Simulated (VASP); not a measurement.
# CdC2 (I4/mmm) in VASP: notebook

The runs below take CdC2 through single point, relaxation of cell and atoms, with LDA.

All numbers are computed with VASP 6.6.1; they aren't measurements. Logs are shortened: lines on timing, memory, paths and dates and some standing lists are left out, and cuts for length are marked.

**1. The cell of the first run**

The structure is tetragonal, space group I4/mmm (No. 139). The conventional cell has a = 3.449 Å, b = 3.449 Å, c = 5.483 Å, α = 90.00°, β = 90.00°, γ = 90.00°. Within 2.8 Å of Cd (site symmetry 4/mmm) lie 10 C at 2.12 to 2.52 Å. Within 1.7 Å of C (site symmetry 4mm) lie 1 C at 1.24 Å.

**2. Single point, LDA**

INCAR

```
SYSTEM = CdC2
PREC = Accurate
ENCUT = 520
EDIFF = 1E-7
ISMEAR = 0
SIGMA = 0.01
LREAL = .FALSE.
LASPH = .TRUE.
NELM = 100
ALGO = Normal
ISIF = 2
LWAVE = .FALSE.
LCHARG = .TRUE.
LELF = .TRUE.
LVHAR = .TRUE.
NBANDS = 17
```

KPOINTS

```
Automatic mesh
0
G
  8 8 8
  0 0 0
```

POSCAR

```
CdC2
1.0
   -1.7244246339      1.7244246339      2.7415439486
    1.7244246339     -1.7244246339      2.7415439486
    1.7244246339      1.7244246339     -2.7415439486
Cd C
1 2
Direct
    0.0000000000      0.0000000000      0.0000000000
    0.6129800340      0.6129800340      0.0000000000
    0.3870199660      0.3870199660      0.0000000000
```

Potentials or basis: VASP PAW LDA potentials, release 64 (Cd, C).

The run is started by

```sh
> cat potpaw_LDA.64/Cd/POTCAR potpaw_LDA.64/C/POTCAR > POTCAR
> mpirun -np 1 vasp_std > vasp.out
```

OUTCAR:

```text
SYSTEM = CdC2
   PREC = Accurate
   ENCUT = 520
   EDIFF = 1E-7
   ISMEAR = 0
   LREAL = .FALSE.
   LASPH = .TRUE.
   NELM = 100
   ISIF = 2

 ion  position               nearest neighbor table
   1  0.000  0.000  0.000-   2 2.12   3 2.12   2 2.52   3 2.52   2 2.52   2 2.52   2 2.52   3 2.52
                             3 2.52   3 2.52
   2  0.613  0.613  0.000-   3 1.24   1 2.12   1 2.52   1 2.52   1 2.52   1 2.52
   3  0.387  0.387  0.000-   2 1.24   1 2.12   1 2.52   1 2.52   1 2.52   1 2.52

  LATTYP: Found a body centered tetragonal cell.
 ALAT       =     3.4488492678
 C/A-ratio  =     1.5898311209

  Lattice vectors:

 A1 = (  -1.7244246339,   1.7244246339,   2.7415439486)
 A2 = (   1.7244246339,  -1.7244246339,   2.7415439486)
 A3 = (   1.7244246339,   1.7244246339,  -2.7415439486)

Analysis of symmetry for initial positions (statically):
=====================================================================
 Subroutine PRICEL returns:
 Original cell was already a primitive cell.

 Routine SETGRP: Setting up the symmetry group for a
 body centered tetragonal supercell.

 Subroutine GETGRP returns: Found 16 space group operations
 (whereof 16 operations were pure point group operations)
 out of a pool of 16 trial point group operations.

The static configuration has the point symmetry D_4h.

Analysis of symmetry for dynamics (positions and initial velocities):
=====================================================================
 Subroutine PRICEL returns:
 Original cell was already a primitive cell.

 Routine SETGRP: Setting up the symmetry group for a
 body centered tetragonal supercell.

 Subroutine GETGRP returns: Found 16 space group operations
 (whereof 16 operations were pure point group operations)
 out of a pool of 16 trial point group operations.

The dynamic configuration has the point symmetry D_4h.

 Subroutine INISYM returns: Found 16 space group operations
 (whereof 16 operations are pure point group operations),
 and found     1 'primitive' translations

----------------------------------------------------------------------------------------

                                     Primitive cell

  volume of cell :      32.6095

  direct lattice vectors                    reciprocal lattice vectors
    -1.724424634  1.724424634  2.741543949     0.000000000  0.289951785  0.182378984
     1.724424634 -1.724424634  2.741543949     0.289951785  0.000000000  0.182378984
     1.724424634  1.724424634 -2.741543949     0.289951785  0.289951785  0.000000000

  length of vectors
     3.669242954  3.669242954  3.669242954     0.342540700  0.342540700  0.410053746

  position of ions in fractional coordinates (direct lattice)
     0.000000000  0.000000000  0.000000000
     0.612980034  0.612980034  0.000000000
     0.387019966  0.387019966  0.000000000

  ion indices of the primitive-cell ions
   primitive index   ion index
                 1           1
                 2           2
                 3           3

----------------------------------------------------------------------------------------

 KPOINTS: Automatic mesh

Automatic generation of k-mesh.
 Grid dimensions read from file:
 generate k-points for:    8    8    8

 Generating k-lattice:

  Cartesian coordinates                     Fractional coordinates (reciprocal lattice)
     0.000000000  0.036243973  0.022797373     0.125000000  0.000000000 -0.000000000
     0.036243973  0.000000000  0.022797373     0.000000000  0.125000000 -0.000000000
     0.036243973  0.036243973  0.000000000     0.000000000  0.000000000  0.125000000

  Length of vectors
     0.042817588  0.042817588  0.051256718

  Shift w.r.t. Gamma in fractional coordinates (k-lattice)
     0.000000000  0.000000000  0.000000000

 Subroutine IBZKPT returns following result:
 ===========================================

 Found     59 irreducible k-points:

 Following reciprocal coordinates:
            Coordinates               Weight
  0.000000  0.000000  0.000000      1.000000
  0.125000  0.000000  0.000000      8.000000
  0.250000  0.000000  0.000000      8.000000
  0.375000 -0.000000  0.000000      8.000000
  0.500000  0.000000  0.000000      4.000000
  0.125000  0.125000  0.000000      8.000000
[... 16 lines left out ...]
  0.250000  0.125000  0.125000     16.000000
  0.375000  0.125000  0.125000      8.000000
 [... further k-points ...]
   k-points           NKPTS =     59   k-points in BZ     NKDIM =     59   number of bands    NBANDS=     17
   number of dos      NEDOS =    301   number of ions     NIONS =      3
   total plane-waves  NPLWV =  21952
   dimension x,y,z NGX =    28 NGY =   28 NGZ =   28
   dimension x,y,z NGXF=    56 NGYF=   56 NGZF=   56
   ions per type =               1   2
   NGX,Y,Z   is equivalent  to a cutoff of  12.69, 12.69, 12.69 a.u.
   NGXF,Y,Z  is equivalent  to a cutoff of  25.37, 25.37, 25.37 a.u.
 SYSTEM =  CdC2
   PREC   = accura    normal or accurate (medium, high low for compatibility)
   ISTART =      0    job   : 0-new  1-cont  2-samecut
   ICHARG =      2    charge: 1-file 2-atom 10-const
   ISPIN  =      1    spin polarized calculation?
   LNONCOLLINEAR =      F non collinear calculations
   LSORBIT =      F    spin-orbit coupling
   LASPH  =      T    aspherical Exc in radial PAW
   ENCUT  =  520.0 eV  38.22 Ry    6.18 a.u.   6.82  6.82  6.82*2*pi/ulx,y,z
   NELM   =    100;   NELMIN=  2; NELMDL= -5     # of ELM steps
   EDIFF  = 0.1E-06   stopping-criterion for ELM
   LREAL  =      F    real-space projection
   EDIFFG = 0.1E-05   stopping-criterion for IOM
   NSW    =      0    number of steps for IOM
   IBRION =     -1    ionic relax: 0-MD 1-quasi-New 2-CG
   NFREE  =      0    steps in history (QN), initial steepest desc. (CG)
   ISIF   =      2    stress and relaxation
   ISYM   =      2    0-nonsym 1-usesym 2-fastsym
   POTIM  = 0.5000    time-step for ionic-motion
   TEBEG  =    0.0;   TEEND  =   0.0 temperature during run
   PSTRESS=    0.0 pullay stress
   NELECT =      20.0000    total number of electrons
   NUPDOWN=      -1.0000    fix difference up-down
   EMIN   =  10.00;   EMAX   =-10.00  energy-range for DOS
   EFERMI =   0.00;   METHOD = LEGACY
   ISMEAR =     0;   SIGMA  =   0.01  broadening in eV -4-tet -1-fermi 0-gaus
   EFERMI_NEDOS =   21; number of points for ismear=-14 and -15
   IALGO  =     38    algorithm
   IMIX   =      4    mixing-type and parameters
     AMIX     =   0.40;   BMIX     =  1.00
     AMIX_MAG =   1.60;   BMIX_MAG =  1.00
  volume/ion in A,a.u.               =      10.87        73.35
  Fermi-wavevector in a.u.,A,eV,Ry     =   1.390925  2.628467 26.322804  1.934671
  Thomas-Fermi vector in A             =   2.514813
   LORBIT       =      0    0 simple, 1 ext, 2 COOP (PROOUT), +10 PAW based schemes
   GGA     = CA    functional components
   LHFCALC =     F    Hartree Fock is set to
   AEXX    =    0.0000 exact exchange contribution
   IVDW    =     0    specifies the selected vdW correction
   LEPSILON=     F    determine dielectric tensor
   LRPA    =     F    only Hartree local field effects (RPA)
 non-spin polarized calculation
 Gauss-broadening in eV      SIGMA  =   0.01
  energy-cutoff  :      520.00
  volume of cell :       32.61
 maximum number of plane-waves:       898
   NGX = 13   NGY = 13   NGZ = 13

 number of electron      19.9999998 magnetization

 Free energy of the ion-electron system (eV)
  ---------------------------------------------------
  ext. energy  EPLUGINS =         0.00000000
  ---------------------------------------------------
  free energy    TOTEN  =       -17.37632698 eV

  energy without entropy =      -17.37632698  energy(sigma->0) =      -17.37632698

 E-fermi :   4.7651     XC(G=0): -12.2195

 val. band max:        4.7092222933   @ k =  -0.3750   0.3750   0.3750
 cond. band min:       6.3215612137   @ k =   0.5000   0.5000   0.0000
 fundamental gap:      1.6123389204
 Fermi energy:         4.7651427300

 k-point     1 :       0.0000    0.0000    0.0000
  band No.  band energies     occupation
      1     -11.6070      2.00000
      2      -5.0220      2.00000
      3      -3.9841      2.00000
      4      -3.9841      2.00000
      5      -3.9714      2.00000
      6      -3.6646      2.00000
[... 9 lines left out ...]
     16      16.2949      0.00000
     17      17.1599      0.00000

 k-point     2 :       0.1250    0.0000    0.0000
  band No.  band energies     occupation
      1     -11.4616      2.00000
      2      -5.0560      2.00000
      3      -4.0457      2.00000
      4      -3.9605      2.00000
      5      -3.9384      2.00000
      6      -3.7630      2.00000
[... 9 lines left out ...]
     16      15.8879      0.00000
     17      16.2530      0.00000

 k-point     3 :       0.2500    0.0000    0.0000
  band No.  band energies     occupation
      1     -11.0744      2.00000
      2      -5.2192      2.00000
      3      -4.2321      2.00000
      4      -4.1483      2.00000
      5      -3.8171      2.00000
      6      -3.7210      2.00000
[... 9 lines left out ...]
     16      16.0446      0.00000
     17      17.5453      0.00000

 k-point     4 :       0.3750   -0.0000    0.0000
  band No.  band energies     occupation
      1     -10.6146      2.00000
      2      -5.5218      2.00000
      3      -4.5273      2.00000
      4      -4.4003      2.00000
      5      -3.6236      2.00000
      6      -3.5752      2.00000
[... 9 lines left out ...]
     16      16.9227      0.00000
     17      19.3792      0.00000
[... 343 lines left out ...]
      1     -10.8394      2.00000
      2      -5.1227      2.00000
      3      -4.4072      2.00000
      4      -4.2112      2.00000
      5      -3.7097      2.00000
      6      -3.5936      2.00000
[... 9 lines left out ...]
     16      17.6919      0.00000
     17      18.6701      0.00000

 k-point    23 :       0.2500    0.1250    0.1250
  band No.  band energies     occupation
      1     -10.5556      2.00000
      2      -5.3242      2.00000
      3      -4.4082      2.00000
      4      -4.2371      2.00000
      5      -3.5808      2.00000
      6      -3.4469      2.00000
[... 9 lines left out ...]
     16      18.7773      0.00000
     17      19.8573      0.00000

 k-point    24 :       0.3750    0.1250    0.1250
  band No.  band energies     occupation
      1     -10.4312      2.00000
      2      -5.4139      2.00000
      3      -4.3512      2.00000
      4      -4.2419      2.00000
      5      -3.4903      2.00000
      6      -3.4627      2.00000
[... 9 lines left out ...]
     16      19.0996      0.00000
     17      19.8596      0.00000

 [... further k-points ...]
[... 5 lines left out ...]
  --------------------------------------------------------------------------------------
  -------------------------------------------------------------------------------------
  Total        6.3807846      6.3807846      6.7820025      0.0000000      0.0000000      0.0000000
  in kB      313.5025139    313.5025139    333.2152664      0.0000000      0.0000000      0.0000000
  external PRESSURE =     320.0734314 kB  Pullay stress =       0.0000000 kB

 VOLUME and BASIS-vectors are now :
 -----------------------------------------------------------------------------
  energy-cutoff  :      520.00
  volume of cell :       32.61
      direct lattice vectors                 reciprocal lattice vectors
    -1.724424634  1.724424634  2.741543949     0.000000000  0.289951785  0.182378984
     1.724424634 -1.724424634  2.741543949     0.289951785  0.000000000  0.182378984
     1.724424634  1.724424634 -2.741543949     0.289951785  0.289951785  0.000000000

 POSITION                                       TOTAL-FORCE (eV/Angst)
 -----------------------------------------------------------------------------------
      0.00000      0.00000      0.00000         0.000000      0.000000      0.000000
      0.00000      0.00000      3.36102        -0.000000     -0.000000      0.008596
      0.00000      0.00000      2.12206         0.000000      0.000000     -0.008596
 -----------------------------------------------------------------------------------
    total drift:                                0.000000      0.000000      0.000000

  FREE ENERGIE OF THE ION-ELECTRON SYSTEM (eV)
  ---------------------------------------------------
  free  energy   TOTEN  =       -17.3763269764 eV

  energy  without entropy=      -17.3763269764  energy(sigma->0) =      -17.37632698
```

Wall time 14 s (1 thread of Intel Xeon 6975P-C (Granite Rapids), shared host); peak memory 0.16 GiB.

What came out:

```yaml
Free_energy: -17.3763 eV
Pressure: 32.0 GPa
Largest_force: 0.009 eV/Å
Band_gap_on_the_k_mesh: 1.61 eV, indirect (least direct gap 2.58 eV)
```

Forces on the atoms (eV/Å):
```
Cd   0.000  0.000  0.000
C    0.000  0.000  0.009
C    0.000  0.000 -0.009
```

Stress tensor (GPa, compression positive):
```
31.35  0.00  0.00
 0.00 31.35  0.00
 0.00  0.00 33.32
```

Levels at points of the mesh, in eV from the valence-band top:
| k point | band 7 | band 8 | band 9 | band 10 | band 11 | band 12 | band 13 | band 14 |
| --- | --- | --- | --- | --- | --- | --- | --- | --- |
| (0.00, 0.00, 0.00) | -5.20 | -3.70 | -2.94 | -2.94 | 3.57 | 3.57 | 7.31 | 9.01 |
| (0.50, 0.00, 0.00) | -6.74 | -4.56 | -1.79 | -1.59 | 2.93 | 3.43 | 5.89 | 6.96 |
| (0.50, 0.50, 0.00) | -7.10 | -5.97 | -4.38 | -3.52 | 1.61 | 5.81 | 6.21 | 9.71 |
| (0.50, 0.50, 0.50) | -8.10 | -4.73 | -4.73 | -1.33 | 2.35 | 6.26 | 6.26 | 7.19 |

A k mesh can miss the band edges. Expect the measured gap to be larger: semilocal functionals such as LDA lack the derivative discontinuity.

**3. Relaxation of cell and atoms, LDA, target pressure 30 GPa, at which the enthalpy is minimised**

This run uses another cell than the first one, of 15.08 Å³/atom, 1.388 times its volume.

INCAR

```
ALGO = Normal
EDIFF = 1E-6
EDIFFG = -0.001
ENCUT = 600
IBRION = 2
ISIF = 3
ISMEAR = 0
LASPH = T
LCHARG = F
LREAL = F
LWAVE = F
NELM = 100
NSW = 80
PREC = Accurate
PSTRESS = 300.0
SIGMA = 0.01
```

KPOINTS

```
k-points
0
Gamma
  8 8 8
```

POSCAR

```
CdC2
1.0
   -2.0493738054      2.0493738054      2.6934398924
    2.0493738054     -2.0493738054      2.6934398924
    2.0493738054      2.0493738054     -2.6934398924
Cd C
1 2
Direct
    0.0000000000      0.0000000000      0.0000000000
    0.6148719646      0.6148719646      0.0000000000
    0.3851280354      0.3851280354      0.0000000000
```

Potentials or basis: VASP PAW LDA potentials, release 64 (Cd, C).

The run is started by

```sh
> cat potpaw_LDA.64/Cd/POTCAR potpaw_LDA.64/C/POTCAR > POTCAR
> mpirun -np 1 vasp_std > vasp.out
```

Run time: 3 min. Hardware: 1 thread of Intel Xeon 6975P-C (Granite Rapids), shared host; peak memory 0.19 GiB.

It converged, with:

```
Free energy                                            : -17.4353 eV
Relaxed volume                                         : 10.94 Å³/atom
Relaxed cell                                           : a = 3.679 Å, b = 3.679 Å, c = 3.679 Å, α = 124.03°, β = 124.03°, γ = 83.16°
Space group after relaxing (to 0.05 Å)                 : I4/mmm (No. 139)
Energy change on relaxing (the enthalpy is what falls) : +262.2 meV/atom
Ionic steps                                            : 34
Pressure after relaxing                                : 30.0 GPa
Band gap on the k mesh                                 : 1.62 eV, indirect (least direct gap 2.54 eV)
```

The path:
| step | energy change (eV) | largest force (eV/Å) | pressure (GPa) | volume (Å³) |
| --- | --- | --- | --- | --- |
| 1 | 0.0000 | 0.0610 | 0.81 | 45.25 |
| 2 | 4.1764 | 15.1471 | 123.88 | 29.53 |
| 3 | 0.5233 | 4.5511 | 28.35 | 38.49 |
| 4 | 1.6665 | 9.1271 | 39.77 | 32.72 |
| 5 | 0.7208 | 3.0171 | 29.99 | 35.75 |
| 6 | 0.7968 | 1.9135 | 33.32 | 33.54 |
| 7 | 1.0355 | 1.2489 | 39.53 | 31.85 |
| 8 | 0.7526 | 1.2454 | 32.37 | 33.10 |
| 9 | 0.7908 | 0.8144 | 33.43 | 32.88 |
| 10 | 0.6499 | 1.5681 | 23.20 | 33.70 |
| 11 | 0.7217 | 0.1935 | 29.19 | 33.20 |
| 12 | 0.7209 | 0.0326 | 28.98 | 33.20 |
| 13 | 0.7221 | 0.2543 | 28.65 | 33.18 |
| 14 | 0.7372 | 0.0461 | 28.45 | 33.09 |
| 15 | 0.7449 | 0.1853 | 28.37 | 33.05 |
| 16 | 0.7758 | 0.0521 | 29.51 | 32.88 |
| 17 | 0.7853 | 0.0141 | 29.88 | 32.83 |
| 18 | 0.7841 | 0.0165 | 29.89 | 32.83 |
| 19 | 0.7838 | 0.0232 | 29.88 | 32.84 |
| 20 | 0.7844 | 0.0121 | 29.93 | 32.83 |
| 21 | 0.7849 | 0.0024 | 29.97 | 32.83 |
| 22 | 0.7850 | 0.0016 | 29.97 | 32.83 |
| 23 | 0.7853 | 0.0013 | 29.95 | 32.83 |
| 24 | 0.7862 | 0.0050 | 29.97 | 32.82 |
| 25 | 0.7863 | 0.0053 | 29.99 | 32.82 |
| 26 | 0.7866 | 0.0018 | 29.99 | 32.82 |
| 27 | 0.7875 | 0.0084 | 30.05 | 32.82 |
| 28 | 0.7869 | 0.0008 | 30.01 | 32.82 |
| 29 | 0.7868 | 0.0010 | 30.02 | 32.82 |
| 30 | 0.7867 | 0.0018 | 30.01 | 32.82 |
| 31 | 0.7867 | 0.0021 | 30.01 | 32.82 |
| 32 | 0.7867 | 0.0021 | 30.01 | 32.82 |
| 33 | 0.7867 | 0.0022 | 30.01 | 32.82 |
| 34 | 0.7866 | 0.0008 | 30.01 | 32.82 |

Final structure:
```xyz
3
Lattice="-1.7266 1.7266 2.7524 1.7266 -1.7266 2.7524 1.7266 1.7266 -2.7524" Properties=species:S:1:pos:R:3 pbc="T T T"
Cd    0.0000    0.0000    0.0000
C     0.0000    0.0000    3.3725
C     0.0000    0.0000    2.1322
```

Levels at points of the mesh, in eV from the valence-band top:
```tsv
k point	band 8	band 9	band 10	band 11	band 12	band 13
(0.00, 0.00, 0.00)	-3.68	-2.92	-2.92	3.58	3.58	7.22
(0.50, 0.00, 0.00)	-4.52	-1.77	-1.62	2.96	3.47	5.87
(0.50, 0.50, 0.00)	-5.93	-4.36	-3.50	1.62	5.72	6.20
(0.50, 0.50, 0.50)	-4.68	-4.68	-1.31	2.29	6.25	6.25
```

Caveat: the cell is relaxed towards a set pressure, so the enthalpy falls and the energy may rise; the volume moved by over 15 % at a fixed basis, so the end points are rough. A k mesh can miss the band edges.
